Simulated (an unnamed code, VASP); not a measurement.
Two plane-wave programs on InGaAsP

```
In Ga As P
1.0
     4.05870   -4.05870    0.00000
     4.06291    4.06291    0.00000
     0.00000    0.00000    5.80327
In Ga As P
2 2 2 2
Direct
  0.00000 0.99331 0.50000
  0.50000 0.50669 0.50000
  0.00000 0.51064 0.00000
  0.50000 0.98936 0.00000
  0.25000 0.25000 0.77153
  0.75000 0.25000 0.22847
  0.75000 0.75000 0.76976
  0.25000 0.75000 0.23024
```

Alike in both runs: task single point; functional PBEsol; k mesh 6 × 6 × 6; occupations gaussian, width 0.1 eV; no spin polarisation.

|  | VASP | unnamed code |
| --- | --- | --- |
| version | VASP 6.6.1 | unnamed code |
| potentials or method | VASP PAW PBE potentials, release 64 (In_d, Ga_d, As, P), cutoff 520 eV | scalar-relativistic, plane waves, PAW |
| valence electrons in the cell | 72 | 92 |

VASP gave:

* gap on the k mesh at the Fermi level (eV): 0.34
* least direct gap on the mesh (eV): 0.34
* pressure (GPa): 0.1
* rms of the force components (eV/Å): 0.006

Problem. What did the unnamed code give for the same quantities?

Solution. gap on the k mesh at the Fermi level (eV): 0.33; least direct gap on the mesh (eV): 0.33; pressure (GPa): 0.0; rms of the force components (eV/Å): 0.004.

VASP's potentials were made for PBE, not for PBEsol. VASP's potentials hold 72 valence electrons a cell and the unnamed code's 92, so a difference there can come from the potentials and not from the codes.

Time and hardware:

|  | VASP | unnamed code |
| --- | --- | --- |
| wall time | not given | 234 s |
| run on | 1 core | 1 thread |
| processor | Intel Xeon 8259CL | Arm Neoverse V1 |
| launch command | `mpirun -np 1 vasp_std > vasp.out` | `dft run input.yaml --threads 1 --pin off --max-ram 2560MiB --backend cpu --events-out ev --progress --plain --runs-dir out` |

Each time is that of a single run on a shared host, so it is rough. A time includes anything else that the run computed. The unnamed code was a development build.
